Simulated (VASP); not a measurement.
# BaNa3 (Pm-3m) in VASP: further runs

BaNa3 is run at these levels: LDA; tasks: single point.

All numbers are computed with VASP 6.6.1; they aren't measurements. Logs are shortened: lines on timing, memory, paths and dates and some standing lists are left out, and cuts for length are marked.

**1. The cell of the first run**

The structure is cubic, space group Pm-3m (No. 221). Conventional cell: a = 5.532 Å, b = 5.532 Å, c = 5.532 Å, α = 90.00°, β = 90.00°, γ = 90.00°. Within 5.1 Å of Ba (site symmetry m-3m) lie 12 Na at 3.91 Å. Na (site symmetry 4/mmm) has 4 Ba at 3.91 Å and 8 Na at 3.91 Å within 5.1 Å.

**2. Single point, LDA**

Input file INCAR:

```
SYSTEM = BaNa3
PREC     = Accurate       ! precision mode
ENCUT    = 500            ! plane-wave cutoff, eV
EDIFF    = 1E-6           ! SCF threshold, eV
ISMEAR   = -1             ! smearing method
SIGMA    = 0.1            ! smearing width, eV
LREAL    = .FALSE.        ! projectors in reciprocal space
LASPH    = .TRUE.         ! aspherical terms in the spheres
NELM     = 120            ! most SCF steps
ALGO     = Normal         ! electronic algorithm
ISIF     = 2              ! what is computed and relaxed
LWAVE    = .FALSE.        ! write WAVECAR
LCHARG   = .FALSE.        ! write CHGCAR
NBANDS   = 24             ! bands
GGA_COMPAT= .FALSE.
```

Input file KPOINTS:

```
regular mesh
0
G
  4 4 4
  0 0 0
```

Input file POSCAR:

```
BaNa3
1.0
    5.5318649065      0.0000000000      0.0000000000
    0.0000000000      5.5318649065      0.0000000000
    0.0000000000      0.0000000000      5.5318649065
Ba Na
1 3
Direct
    0.0000000000      0.0000000000      0.0000000000
    0.0000000000      0.5000000000      0.5000000000
    0.5000000000      0.0000000000      0.5000000000
    0.5000000000      0.5000000000      0.0000000000
```

Potentials or basis: VASP PAW LDA potentials, release 64 (Ba_sv, Na_pv).

Command:

```sh
cat potpaw_LDA.64/Ba_sv/POTCAR potpaw_LDA.64/Na_pv/POTCAR > POTCAR
mpirun -np 1 vasp_std > vasp.out
```

OUTCAR:

```text
SYSTEM = BaNa3
   PREC = Accurate
   ENCUT = 500
   EDIFF = 1E-6
   ISMEAR = -1
   LREAL = .FALSE.
   LASPH = .TRUE.
   NELM = 120
   ISIF = 2

 ion  position               nearest neighbor table
   1  0.000  0.000  0.000-
   2  0.000  0.500  0.500-
   3  0.500  0.000  0.500-
   4  0.500  0.500  0.000-

  LATTYP: Found a simple cubic cell.
 ALAT       =     5.5318649065

  Lattice vectors:

 A1 = (   5.5318649065,   0.0000000000,   0.0000000000)
 A2 = (   0.0000000000,   5.5318649065,   0.0000000000)
 A3 = (   0.0000000000,   0.0000000000,   5.5318649065)

Analysis of symmetry for initial positions (statically):
=====================================================================
 Subroutine PRICEL returns:
 Original cell was already a primitive cell.

 Routine SETGRP: Setting up the symmetry group for a
 simple cubic supercell.

 Subroutine GETGRP returns: Found 48 space group operations
 (whereof 48 operations were pure point group operations)
 out of a pool of 48 trial point group operations.

The static configuration has the point symmetry O_h .

Analysis of symmetry for dynamics (positions and initial velocities):
=====================================================================
 Subroutine PRICEL returns:
 Original cell was already a primitive cell.

 Routine SETGRP: Setting up the symmetry group for a
 simple cubic supercell.

 Subroutine GETGRP returns: Found 48 space group operations
 (whereof 48 operations were pure point group operations)
 out of a pool of 48 trial point group operations.

The dynamic configuration has the point symmetry O_h .

 Subroutine INISYM returns: Found 48 space group operations
 (whereof 48 operations are pure point group operations),
 and found     1 'primitive' translations

----------------------------------------------------------------------------------------

                                     Primitive cell

  volume of cell :     169.2835

  direct lattice vectors                    reciprocal lattice vectors
     5.531864907  0.000000000  0.000000000     0.180770864  0.000000000  0.000000000
     0.000000000  5.531864907  0.000000000     0.000000000  0.180770864  0.000000000
     0.000000000  0.000000000  5.531864907     0.000000000  0.000000000  0.180770864

  length of vectors
     5.531864907  5.531864907  5.531864907     0.180770864  0.180770864  0.180770864

  position of ions in fractional coordinates (direct lattice)
     0.000000000  0.000000000  0.000000000
     0.000000000  0.500000000  0.500000000
     0.500000000  0.000000000  0.500000000
     0.500000000  0.500000000  0.000000000

  ion indices of the primitive-cell ions
   primitive index   ion index
                 1           1
                 2           2
                 3           3
                 4           4

----------------------------------------------------------------------------------------

 KPOINTS: regular mesh

Automatic generation of k-mesh.
 Grid dimensions read from file:
 generate k-points for:    4    4    4

 Generating k-lattice:

  Cartesian coordinates                     Fractional coordinates (reciprocal lattice)
     0.045192716  0.000000000  0.000000000     0.250000000  0.000000000  0.000000000
     0.000000000  0.045192716  0.000000000     0.000000000  0.250000000  0.000000000
     0.000000000  0.000000000  0.045192716     0.000000000  0.000000000  0.250000000

  Length of vectors
     0.045192716  0.045192716  0.045192716

  Shift w.r.t. Gamma in fractional coordinates (k-lattice)
     0.000000000  0.000000000  0.000000000

 Subroutine IBZKPT returns following result:
 ===========================================

 Found     10 irreducible k-points:

 Following reciprocal coordinates:
            Coordinates               Weight
  0.000000  0.000000  0.000000      1.000000
  0.250000  0.000000  0.000000      6.000000
  0.500000  0.000000  0.000000      3.000000
  0.250000  0.250000  0.000000     12.000000
  0.500000  0.250000  0.000000     12.000000
  0.500000  0.500000  0.000000      3.000000
  0.250000  0.250000  0.250000      8.000000
  0.500000  0.250000  0.250000     12.000000
  0.500000  0.500000  0.250000      6.000000
  0.500000  0.500000  0.500000      1.000000
   k-points           NKPTS =     10   k-points in BZ     NKDIM =     10   number of bands    NBANDS=     24
   number of dos      NEDOS =    301   number of ions     NIONS =      4
   total plane-waves  NPLWV =  64000
   dimension x,y,z NGX =    40 NGY =   40 NGZ =   40
   dimension x,y,z NGXF=    80 NGYF=   80 NGZF=   80
   ions per type =               1   3
   NGX,Y,Z   is equivalent  to a cutoff of  12.02, 12.02, 12.02 a.u.
   NGXF,Y,Z  is equivalent  to a cutoff of  24.04, 24.04, 24.04 a.u.
 SYSTEM =  BaNa3
   PREC   = accura    normal or accurate (medium, high low for compatibility)
   ISTART =      0    job   : 0-new  1-cont  2-samecut
   ICHARG =      2    charge: 1-file 2-atom 10-const
   ISPIN  =      1    spin polarized calculation?
   LNONCOLLINEAR =      F non collinear calculations
   LSORBIT =      F    spin-orbit coupling
   LASPH  =      T    aspherical Exc in radial PAW
   ENCUT  =  500.0 eV  36.75 Ry    6.06 a.u.  10.09 10.09 10.09*2*pi/ulx,y,z
   NELM   =    120;   NELMIN=  2; NELMDL= -5     # of ELM steps
   EDIFF  = 0.1E-05   stopping-criterion for ELM
   LREAL  =      F    real-space projection
   EDIFFG = 0.1E-04   stopping-criterion for IOM
   NSW    =      0    number of steps for IOM
   IBRION =     -1    ionic relax: 0-MD 1-quasi-New 2-CG
   NFREE  =      0    steps in history (QN), initial steepest desc. (CG)
   ISIF   =      2    stress and relaxation
   ISYM   =      2    0-nonsym 1-usesym 2-fastsym
   POTIM  = 0.5000    time-step for ionic-motion
   TEBEG  =    0.0;   TEEND  =   0.0 temperature during run
   PSTRESS=    0.0 pullay stress
   NELECT =      31.0000    total number of electrons
   NUPDOWN=      -1.0000    fix difference up-down
   EMIN   =  10.00;   EMAX   =-10.00  energy-range for DOS
   EFERMI =   0.00;   METHOD = LEGACY
   ISMEAR =    -1;   SIGMA  =   0.10  broadening in eV -4-tet -1-fermi 0-gaus
   EFERMI_NEDOS =   21; number of points for ismear=-14 and -15
   IALGO  =     38    algorithm
   IMIX   =      4    mixing-type and parameters
     AMIX     =   0.40;   BMIX     =  1.00
     AMIX_MAG =   1.60;   BMIX_MAG =  1.00
  volume/ion in A,a.u.               =      42.32       285.60
  Fermi-wavevector in a.u.,A,eV,Ry     =   0.929659  1.756801 11.759059  0.864266
  Thomas-Fermi vector in A             =   2.055965
   LORBIT       =      0    0 simple, 1 ext, 2 COOP (PROOUT), +10 PAW based schemes
   GGA     = CA    functional components
   LHFCALC =     F    Hartree Fock is set to
   AEXX    =    0.0000 exact exchange contribution
   IVDW    =     0    specifies the selected vdW correction
   LEPSILON=     F    determine dielectric tensor
   LRPA    =     F    only Hartree local field effects (RPA)
 non-spin polarized calculation
  energy-cutoff  :      500.00
  volume of cell :      169.28
 maximum number of plane-waves:      4337
   NGX = 21   NGY = 21   NGZ = 21

 number of electron      31.0000066 magnetization

 Free energy of the ion-electron system (eV)
  ---------------------------------------------------
  ext. energy  EPLUGINS =         0.00000000
  ---------------------------------------------------
  free energy    TOTEN  =        -6.35521906 eV

  energy without entropy =       -6.21864501  energy(sigma->0) =       -6.28693204

 E-fermi :   0.6499     XC(G=0):  -7.1323

 val. band max:        0.6131874551   @ k =   0.2500   0.2500   0.2500
 cond. band min:       0.7149626041   @ k =   0.0000   0.0000   0.0000
 fundamental gap:      0.1017751491
 Fermi energy:         0.6498703684

 k-point     1 :       0.0000    0.0000    0.0000
  band No.  band energies     occupation
      1     -28.3742      2.00000
      2     -24.0242      2.00000
      3     -24.0242      2.00000
      4     -24.0242      2.00000
      5     -24.0189      2.00000
      6     -24.0189      2.00000
[... 16 lines left out ...]
     23       3.5721      0.00000
     24       6.3248      0.00000

 k-point     2 :       0.2500    0.0000    0.0000
  band No.  band energies     occupation
      1     -28.3739      2.00000
      2     -24.0231      2.00000
      3     -24.0231      2.00000
      4     -24.0228      2.00000
      5     -24.0192      2.00000
      6     -24.0192      2.00000
[... 16 lines left out ...]
     23       4.5591      0.00000
     24       4.8477      0.00000

 k-point     3 :       0.5000    0.0000    0.0000
  band No.  band energies     occupation
      1     -28.3736      2.00000
      2     -24.0216      2.00000
      3     -24.0216      2.00000
      4     -24.0212      2.00000
      5     -24.0201      2.00000
      6     -24.0201      2.00000
[... 16 lines left out ...]
     23       3.9753      0.00000
     24       4.1416      0.00000

 k-point     4 :       0.2500    0.2500    0.0000
  band No.  band energies     occupation
      1     -28.3736      2.00000
      2     -24.0243      2.00000
      3     -24.0222      2.00000
      4     -24.0213      2.00000
      5     -24.0205      2.00000
      6     -24.0195      2.00000
[... 16 lines left out ...]
     23       4.7448      0.00000
     24       5.2754      0.00000

 k-point     5 :       0.5000    0.2500    0.0000
  band No.  band energies     occupation
      1     -28.3733      2.00000
      2     -24.0248      2.00000
      3     -24.0211      2.00000
      4     -24.0209      2.00000
      5     -24.0202      2.00000
      6     -24.0201      2.00000
[... 16 lines left out ...]
     23       4.7450      0.00000
     24       5.0195      0.00000

 k-point     6 :       0.5000    0.5000    0.0000
  band No.  band energies     occupation
      1     -28.3729      2.00000
      2     -24.0267      2.00000
      3     -24.0203      2.00000
      4     -24.0203      2.00000
      5     -24.0201      2.00000
      6     -24.0201      2.00000
[... 16 lines left out ...]
     23       4.3898      0.00000
     24       5.0464      0.00000

 k-point     7 :       0.2500    0.2500    0.2500
  band No.  band energies     occupation
      1     -28.3733      2.00000
      2     -24.0249      2.00000
      3     -24.0236      2.00000
      4     -24.0236      2.00000
      5     -24.0176      2.00000
      6     -24.0176      2.00000
[... 16 lines left out ...]
     23       4.1085      0.00000
     24       5.6704      0.00000

 k-point     8 :       0.5000    0.2500    0.2500
  band No.  band energies     occupation
      1     -28.3729      2.00000
      2     -24.0251      2.00000
      3     -24.0248      2.00000
      4     -24.0240      2.00000
      5     -24.0172      2.00000
      6     -24.0157      2.00000
[... 16 lines left out ...]
     23       4.0527      0.00000
     24       5.2179      0.00000

 k-point     9 :       0.5000    0.5000    0.2500
  band No.  band energies     occupation
      1     -28.3726      2.00000
      2     -24.0269      2.00000
      3     -24.0251      2.00000
      4     -24.0251      2.00000
      5     -24.0154      2.00000
      6     -24.0154      2.00000
[... 16 lines left out ...]
     23       4.5994      0.00000
     24       5.3250      0.00000

 k-point    10 :       0.5000    0.5000    0.5000
  band No.  band energies     occupation
      1     -28.3722      2.00000
      2     -24.0271      2.00000
      3     -24.0271      2.00000
      4     -24.0271      2.00000
      5     -24.0158      2.00000
      6     -24.0135      2.00000
[... 16 lines left out ...]
     23       3.4800      0.00000
     24       5.6195      0.00000

------------------------ aborting loop because EDIFF is reached ----------------------------------------

  FORCE on cell =-STRESS in cart. coord.  units (eV):
  Direction    XX          YY          ZZ          XY          YZ          ZX
  --------------------------------------------------------------------------------------
  -------------------------------------------------------------------------------------
  Total       -0.1652434     -0.1652434     -0.1652434     -0.0000000      0.0000000      0.0000000
  in kB       -1.5639393     -1.5639393     -1.5639393     -0.0000000      0.0000000      0.0000000
  external PRESSURE =      -1.5639393 kB  Pullay stress =       0.0000000 kB

 VOLUME and BASIS-vectors are now :
 -----------------------------------------------------------------------------
  energy-cutoff  :      500.00
  volume of cell :      169.28
      direct lattice vectors                 reciprocal lattice vectors
     5.531864907  0.000000000  0.000000000     0.180770864  0.000000000  0.000000000
     0.000000000  5.531864907  0.000000000     0.000000000  0.180770864  0.000000000
     0.000000000  0.000000000  5.531864907     0.000000000  0.000000000  0.180770864

 POSITION                                       TOTAL-FORCE (eV/Angst)
 -----------------------------------------------------------------------------------
      0.00000      0.00000      0.00000         0.000000      0.000000      0.000000
      0.00000      2.76593      2.76593         0.000000      0.000000      0.000000
      2.76593      0.00000      2.76593         0.000000      0.000000      0.000000
      2.76593      2.76593      0.00000         0.000000      0.000000      0.000000
 -----------------------------------------------------------------------------------
    total drift:                               -0.000000      0.000000     -0.000000

  FREE ENERGIE OF THE ION-ELECTRON SYSTEM (eV)
  ---------------------------------------------------
  free  energy   TOTEN  =        -6.3552190641 eV

  energy  without entropy=       -6.2186450117  energy(sigma->0) =       -6.28693204
```

Run time: 55 s. Hardware: 1 thread of Intel Xeon 8481C, shared host; peak memory 0.21 GiB.

What came out:

```
Free energy            : -6.3552 eV
Pressure               : -0.2 GPa
Band gap on the k mesh : zero (an odd number of electrons rules out a gap without spin polarisation)
```

Levels at points of the mesh, in eV from the Fermi level:
```tsv
k point	band 13	band 14	band 15	band 16	band 17	band 18
(0.00, 0.00, 0.00)	-14.21	-3.09	0.07	0.07	1.95	1.95
(0.50, 0.00, 0.00)	-14.21	-1.88	-1.55	0.40	0.94	0.94
(0.50, 0.50, 0.00)	-14.21	-1.10	-0.65	-0.28	-0.28	1.25
(0.50, 0.50, 0.50)	-14.24	-0.39	-0.39	-0.39	0.67	0.97
```

Caveat: spin-orbit coupling is left out, which moves the levels of the heavy elements.

**3. Single point, LDA**

This run uses another cell than the first one, of 41.70 Å³/atom.

Input file INCAR:

```
SYSTEM = BaNa3
ALGO = Normal
EDIFF = 1E-6
ENCUT = 500
GGA = CA
GGA_COMPAT = .False.
ISIF = 2
ISMEAR = -1
LASPH = .True.
LCHARG = .False.
LREAL = .False.
LWAVE = .False.
NBANDS = 24
NELM = 120
PREC = Accurate
SIGMA = 0.1
```

Input file KPOINTS:

```
k-points
0
Gamma
  4 4 4
  0 0 0
```

Input file POSCAR:

```
BaNa3
1.0
    5.5044789881      0.0000000000      0.0000000000
    0.0000000000      5.5044789881      0.0000000000
    0.0000000000      0.0000000000      5.5044789881
Ba Na
1 3
Direct
    0.0000000000      0.0000000000      0.0000000000
    0.0000000000      0.5000000000      0.5000000000
    0.5000000000      0.0000000000      0.5000000000
    0.5000000000      0.5000000000      0.0000000000
```

Potentials or basis: VASP PAW LDA potentials, release 64 (Ba_sv, Na_pv).

Command:

```sh
cat potpaw_LDA.64/Ba_sv/POTCAR potpaw_LDA.64/Na_pv/POTCAR > POTCAR
mpirun -np 1 vasp_std > vasp.out
```

Run time: 22 s. Hardware: 1 thread of Intel Xeon (Emerald Rapids), shared host; peak memory 0.22 GiB.

The run converged. Its results:

* Free energy: -6.3565 eV
* Pressure: 0.0 GPa
* Band gap on the k mesh: zero (an odd number of electrons rules out a gap without spin polarisation)

Levels at points of the mesh, in eV from the Fermi level:
```csv
k point,band 13,band 14,band 15,band 16,band 17,band 18
"(0.00, 0.00, 0.00)",-14.19,-3.11,0.06,0.06,1.97,1.97
"(0.50, 0.00, 0.00)",-14.19,-1.89,-1.56,0.39,0.94,0.94
"(0.50, 0.50, 0.00)",-14.19,-1.12,-0.65,-0.27,-0.27,1.26
"(0.50, 0.50, 0.50)",-14.22,-0.39,-0.39,-0.39,0.66,0.99
```

Caveat: spin-orbit coupling is left out, which moves the levels of the heavy elements.

The gap in the log of VASP goes by the Fermi energy; the results here count the filled bands.